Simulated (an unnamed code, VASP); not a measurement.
# SiC: VASP beside the unnamed code

```
Si C
1.0
     0.01743    2.17410    2.15667
     2.17410    0.01743    2.15667
     2.19153    2.19153    0.00000
Si C
1 1
Cartesian
  0.0000 0.0000 0.0000
  1.0958 1.0958 1.0783
```

Change from the starting cell: strained cell.

Alike in both runs: task relaxation of the atoms; functional PBEsol; k mesh 10 × 10 × 10; occupations gaussian, width 0.02 eV; no spin polarisation.

```csv
,VASP,unnamed code
version,VASP 6.6.1,unnamed code
potentials or method,"VASP PAW PBE potentials, release 64 (Si, C)","scalar-relativistic, plane waves, PAW"
plane-wave cutoff (eV),520,420
valence electrons in the cell,8,8
```

VASP gave:

* gap on the k mesh at the Fermi level, each at its own relaxed structure (eV): 1.09

What did the unnamed code give for the same quantities?

gap on the k mesh at the Fermi level, each at its own relaxed structure (eV): 1.10.

VASP's potentials were made for PBE, not for PBEsol, and the unnamed code warns of the same on its side. The unnamed code's warnings: stress scf threshold loose.

Cost of the runs:

|  | VASP | unnamed code |
| --- | --- | --- |
| wall time | not given | 3.8 s |
| run on | 1 core | 4 threads |
| processor | virtual AMD Turin | Arm Neoverse V1 |
| launch command | `mpirun -np 1 vasp_std > vasp.out` | `dft run input.yaml --threads 4 --pin off --max-ram 10240MiB --backend cpu --events-out ev --progress --plain --runs-dir out` |

Each time is that of a single run on a host shared with other jobs, which can slow it. The unnamed code's time covers its whole relaxation, of 4 steps. The unnamed code was a development build.
